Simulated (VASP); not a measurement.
# WC (P1) in VASP: single point with PBE

Aim: the single point of WC with PBE.

Program: VASP 6.6.1. These are calculated values, not measurements. Logs are shortened: lines on timing, memory, paths and dates and some standing lists are left out, and cuts for length are marked.

**1. The cell of the first run**

The typed cell holds 4 atoms: a = 2.959 Å, b = 4.138 Å, c = 4.126 Å, α = 91.22°, β = 69.03°, γ = 111.11°.

**2. Single point, PBE**

Contents of INCAR:

```
SYSTEM = WC
ALGO = Normal
EDIFF = 1E-6
ENCUT = 1300
GGA = PE
GGA_COMPAT = .FALSE.
ISIF = 2
ISMEAR = -1
LASPH = .TRUE.
LCHARG = .FALSE.
LREAL = .FALSE.
LWAVE = .FALSE.
NBANDS = 26
NELM = 120
PREC = Accurate
SIGMA = 0.1
```

Contents of KPOINTS:

```
Automatic mesh
0
Gamma
  7 5 5
  0 0.5 0.5
```

Contents of POSCAR:

```
WC
1.0
    2.9592310000     -0.0023090000     -0.0034000000
   -1.4849340000      2.5571430000      2.8949610000
    1.4782970000     -2.5514530000      2.8865120000
W C
2 2
Direct
    0.0768790000      0.0359140000      0.9786130000
    0.0593640000      0.5367160000      0.5275520000
    0.5715000000      0.4440730000      0.0937550000
    0.6328050000      0.8678340000      0.6003460000
```

Potentials or basis: VASP PAW PBE potentials, release 64 (W_sv, C_h).

The run is started by

```sh
$ cat potpaw_PBE.64/W_sv/POTCAR potpaw_PBE.64/C_h/POTCAR > POTCAR
$ mpirun -np 1 vasp_std > vasp.out
```

OUTCAR:

```text
SYSTEM = WC
   EDIFF = 1E-6
   ENCUT = 1300
   GGA = PE
   ISIF = 2
   ISMEAR = -1
   LASPH = .TRUE.
   LREAL = .FALSE.
   NELM = 120
   PREC = Accurate

 ion  position               nearest neighbor table
   1  0.077  0.036  0.979-   3 1.98   4 2.14   3 2.32   4 2.33   4 2.41   2 2.75   2 2.84   2 2.86
                             2 3.04   2 3.05   2 3.07
   2  0.059  0.537  0.528-   4 1.88   3 2.02   4 2.13   3 2.22   1 2.75   1 2.84   1 2.86   1 3.04
                             1 3.05   1 3.07
   3  0.572  0.444  0.094-   1 1.98   2 2.02   2 2.22   1 2.32
   4  0.633  0.868  0.600-   2 1.88   2 2.13   1 2.14   1 2.33   1 2.41

  LATTYP: Found a triclinic cell.
 ALAT       =     4.1264059371
 B/A-ratio  =     1.2374669726
 C/A-ratio  =     0.7171455982
 COS(alpha) =     0.0015647516
 COS(beta)  =     0.3579313260
 COS(gamma) =     0.6179117864

  Lattice vectors:

 A1 = (   1.4782970000,  -2.5514530000,   2.8865120000)
 A2 = (   0.0040000000,  -5.1062870000,  -0.0050490000)
 A3 = (   2.9592310000,  -0.0023090000,  -0.0034000000)

Analysis of symmetry for initial positions (statically):
=====================================================================
 Subroutine PRICEL returns:
 Original cell was already a primitive cell.

 Routine SETGRP: Setting up the symmetry group for a
 triclinic supercell.

 Subroutine GETGRP returns: Found  1 space group operations
 (whereof  1 operations were pure point group operations)
 out of a pool of  2 trial point group operations.

The static configuration has the point symmetry C_1 .

Analysis of symmetry for dynamics (positions and initial velocities):
=====================================================================
 Subroutine PRICEL returns:
 Original cell was already a primitive cell.

 Routine SETGRP: Setting up the symmetry group for a
 triclinic supercell.

 Subroutine GETGRP returns: Found  1 space group operations
 (whereof  1 operations were pure point group operations)
 out of a pool of  2 trial point group operations.

The dynamic configuration has the point symmetry C_1 .

 Subroutine INISYM returns: Found  1 space group operations
 (whereof  1 operations are pure point group operations),
 and found     1 'primitive' translations

----------------------------------------------------------------------------------------

                                     Primitive cell

  volume of cell :      43.6809

[... 90 lines left out ...]
   ENCUT  = 1300.0 eV  95.55 Ry    9.77 a.u.   8.70 12.17 12.13*2*pi/ulx,y,z
   NELM   =    120;   NELMIN=  2; NELMDL= -5     # of ELM steps
   EDIFF  = 0.1E-05   stopping-criterion for ELM
   LREAL  =      F    real-space projection
   EDIFFG = 0.1E-04   stopping-criterion for IOM
   NSW    =      0    number of steps for IOM
   IBRION =     -1    ionic relax: 0-MD 1-quasi-New 2-CG
   NFREE  =      0    steps in history (QN), initial steepest desc. (CG)
   ISIF   =      2    stress and relaxation
   ISYM   =      2    0-nonsym 1-usesym 2-fastsym
   POTIM  = 0.5000    time-step for ionic-motion
   TEBEG  =    0.0;   TEEND  =   0.0 temperature during run
   PSTRESS=    0.0 pullay stress
   NELECT =      36.0000    total number of electrons
   NUPDOWN=      -1.0000    fix difference up-down
   EMIN   =  10.00;   EMAX   =-10.00  energy-range for DOS
   EFERMI =   0.00;   METHOD = LEGACY
   ISMEAR =    -1;   SIGMA  =   0.10  broadening in eV -4-tet -1-fermi 0-gaus
   EFERMI_NEDOS =   21; number of points for ismear=-14 and -15
   IALGO  =     38    algorithm
   IMIX   =      4    mixing-type and parameters
     AMIX     =   0.40;   BMIX     =  1.00
     AMIX_MAG =   1.60;   BMIX_MAG =  1.00
  volume/ion in A,a.u.               =      10.92        73.69
  Fermi-wavevector in a.u.,A,eV,Ry     =   1.534895  2.900530 32.053984  2.355901
  Thomas-Fermi vector in A             =   2.641759
   LORBIT       =      0    0 simple, 1 ext, 2 COOP (PROOUT), +10 PAW based schemes
   GGA     = PE    functional components
   LHFCALC =     F    Hartree Fock is set to
   AEXX    =    0.0000 exact exchange contribution
   IVDW    =     0    specifies the selected vdW correction
   LEPSILON=     F    determine dielectric tensor
   LRPA    =     F    only Hartree local field effects (RPA)
 non-spin polarized calculation
  energy-cutoff  :     1300.00
  volume of cell :       43.68
 maximum number of plane-waves:      4667
   NGX = 17   NGY = 25   NGZ = 25

 number of electron      36.0000000 magnetization

 Free energy of the ion-electron system (eV)
  ---------------------------------------------------
  ext. energy  EPLUGINS =         0.00000000
  ---------------------------------------------------
  free energy    TOTEN  =       -42.37780522 eV

  energy without entropy =      -42.35036908  energy(sigma->0) =      -42.36408715

 E-fermi :  11.1202     XC(G=0): -13.4857

 val. band max:       11.0481222987   @ k =  -0.4286  -0.1000   0.1000
 cond. band min:      11.1225384511   @ k =  -0.0000  -0.1000   0.1000
 fundamental gap:      0.0744161524
 Fermi energy:        11.1201882690

 k-point     1 :       0.0000    0.1000    0.1000
  band No.  band energies     occupation
      1     -63.2352      2.00000
      2     -63.1354      2.00000
      3     -27.8513      2.00000
      4     -27.7550      2.00000
      5     -27.3820      2.00000
      6     -27.2918      2.00000
[... 685 lines left out ...]
     25      17.9616      0.00000
     26      18.5800      0.00000

 [... further k-points ...]

------------------------ aborting loop because EDIFF is reached ----------------------------------------

  FORCE on cell =-STRESS in cart. coord.  units (eV):
  Direction    XX          YY          ZZ          XY          YZ          ZX
  --------------------------------------------------------------------------------------
  -------------------------------------------------------------------------------------
  Total        3.7853751      1.2211791      6.8621730      2.0690348      2.0156430      3.5112068
  in kB      138.8443363     44.7918104    251.6986655     75.8904352     73.9320686    128.7880755
  external PRESSURE =     145.1116041 kB  Pullay stress =       0.0000000 kB

 VOLUME and BASIS-vectors are now :
 -----------------------------------------------------------------------------
  energy-cutoff  :     1300.00
  volume of cell :       43.68
      direct lattice vectors                 reciprocal lattice vectors
     2.959231000 -0.002309000 -0.003400000     0.338078866  0.196101655  0.000195108
    -1.484934000  2.557143000  2.894961000     0.000351181  0.195666454  0.172774134
     1.478297000 -2.551453000  2.886512000     0.000046011 -0.196008195  0.173159261

 POSITION                                       TOTAL-FORCE (eV/Angst)
 -----------------------------------------------------------------------------------
      1.62085     -2.40523      2.92849        -3.158323     -3.374470     -0.077637
      0.15856      0.02630      3.07636        -4.560338     -1.497200     -3.846143
      1.17038      0.89503      1.55426         4.406304      1.302702     -0.146930
      1.47143      0.68596      4.24310         3.312357      3.568968      4.070710
 -----------------------------------------------------------------------------------
    total drift:                               -0.000030      0.000077      0.000072

  FREE ENERGIE OF THE ION-ELECTRON SYSTEM (eV)
  ---------------------------------------------------
  free  energy   TOTEN  =       -42.3778052245 eV

  energy  without entropy=      -42.3503690765  energy(sigma->0) =      -42.36408715
```

OSZICAR:

```text
N       E                     dE             d eps       ncg     rms          rms(c)
DAV:   1     0.501224303663E+03    0.50122E+03   -0.32994E+04  4576   0.300E+03
DAV:   2    -0.131753285031E+02   -0.51440E+03   -0.49989E+03  4820   0.701E+02
DAV:   3    -0.475625476533E+02   -0.34387E+02   -0.33310E+02  5670   0.144E+02
DAV:   4    -0.486486426136E+02   -0.10861E+01   -0.10790E+01  5236   0.247E+01
DAV:   5    -0.486626098133E+02   -0.13967E-01   -0.13947E-01  5542   0.303E+00    0.464E+01
DAV:   6    -0.427469060168E+02    0.59157E+01   -0.23265E+01  5864   0.340E+01    0.123E+01
DAV:   7    -0.424655804356E+02    0.28133E+00   -0.26718E+00  5066   0.121E+01    0.972E+00
DAV:   8    -0.424071655318E+02    0.58415E-01   -0.58459E-01  5040   0.726E+00    0.283E+00
DAV:   9    -0.423779533092E+02    0.29212E-01   -0.13473E-01  5044   0.363E+00    0.325E-01
DAV:  10    -0.423778224572E+02    0.13085E-03   -0.71481E-03  5214   0.717E-01    0.136E-01
DAV:  11    -0.423777917921E+02    0.30665E-04   -0.63614E-04  5334   0.223E-01    0.614E-02
DAV:  12    -0.423778032711E+02   -0.11479E-04   -0.59151E-05  6024   0.692E-02    0.232E-02
DAV:  13    -0.423778056700E+02   -0.23989E-05   -0.57286E-06  4290   0.207E-02    0.502E-03
DAV:  14    -0.423778052245E+02    0.44548E-06   -0.85333E-07  2494   0.858E-03
   1 F= -.42377805E+02 E0= -.42364087E+02  d E =-.274361E-01
```

It took 4.7 min on 1 thread of Intel Xeon Platinum 8375C at 2.90GHz (Ice Lake), shared host; peak memory 0.52 GiB.

Results:

```yaml
Free_energy: -42.3778 eV
Pressure: 14.5 GPa
Largest_force: 6.347 eV/Å
Band_gap_on_the_k_mesh: zero (bands 18 and 19 overlap by 0.64 eV)
```

Forces on the atoms (eV/Å):
```
W   -3.158 -3.374 -0.078
W   -4.560 -1.497 -3.846
C    4.406  1.303 -0.147
C    3.312  3.569  4.071
```

Levels at points of the mesh, in eV from the Fermi level:
| k point | band 15 | band 16 | band 17 | band 18 | band 19 | band 20 | band 21 | band 22 |
| --- | --- | --- | --- | --- | --- | --- | --- | --- |
| (0.00, 0.50, 0.50) | -3.84 | -1.40 | -1.07 | -0.59 | 1.03 | 1.33 | 1.95 | 3.21 |

Caveat: the stress differs along the axes, from 4 to 25 GPa; spin-orbit coupling is left out, which moves the levels of the heavy elements; forces of over 1 eV/Å act on the atoms, so gaps and moduli don't describe the material at rest.

The gap in the log of VASP goes by the Fermi energy; the results here count the filled bands.